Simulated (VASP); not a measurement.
Wanted: the native input for a VASP 6.6.1 run.

```
Task                   : single point
Functional             : PBE
Potentials or basis    : VASP PAW PBE potentials, release 64 (Pb_d, Te)
Cutoff                 : 500 eV
k mesh                 : 6 × 6 × 4
Occupations            : gaussian, width 0.02 eV
Spin                   : no spin polarisation
Dipole correction      : no
Further INCAR settings : ALGO = Normal; EDIFF = 1e-06; NBANDS = 28
```

The structure of TePb lies in POSCAR:

```
TePb
1.0
    4.6456710303      0.0000000000      0.0000000000
    0.0000000000      4.6456710303      0.0000000000
    0.0000000000      0.0000000000      6.5699709787
Pb Te
2 2
Direct
    0.0000000000      0.0000000000      0.0000000000
    0.5000000000      0.5000000000      0.5000000000
    0.5000000000      0.5000000000      0.0000000000
    0.0000000000      0.0000000000      0.5000000000
```

The input as run:

INCAR

```
SYSTEM = TePb
PREC = Accurate ; ENCUT = 500
EDIFF = 1E-6 ; ISMEAR = 0
SIGMA = 0.02 ; LREAL = .False.
LASPH = .True. ; NELM = 120
ALGO = Normal ; ISIF = 2
LWAVE = .False. ; LCHARG = .True.
GGA = PE ; LELF = .True.
LVHAR = .True. ; NBANDS = 28
GGA_COMPAT = .False.
```

KPOINTS

```
regular mesh
0
Gamma
  6 6 4
  0 0 0
```

Potentials or basis: VASP PAW PBE potentials, release 64 (Pb_d, Te).

The run is started by

```bash
$ cat potpaw_PBE.64/Pb_d/POTCAR potpaw_PBE.64/Te/POTCAR > POTCAR
$ mpirun -np 1 vasp_std > vasp.out
```

Results of the run:

```
Pressure               : -0.1 GPa
Band gap on the k mesh : 0.83 eV
```

Caveat: spin-orbit coupling is left out, which moves the levels of the heavy elements.

Wall time 79 s on 1 thread of Intel Xeon 8481C, with other jobs on the host, peak memory 0.29 GiB.
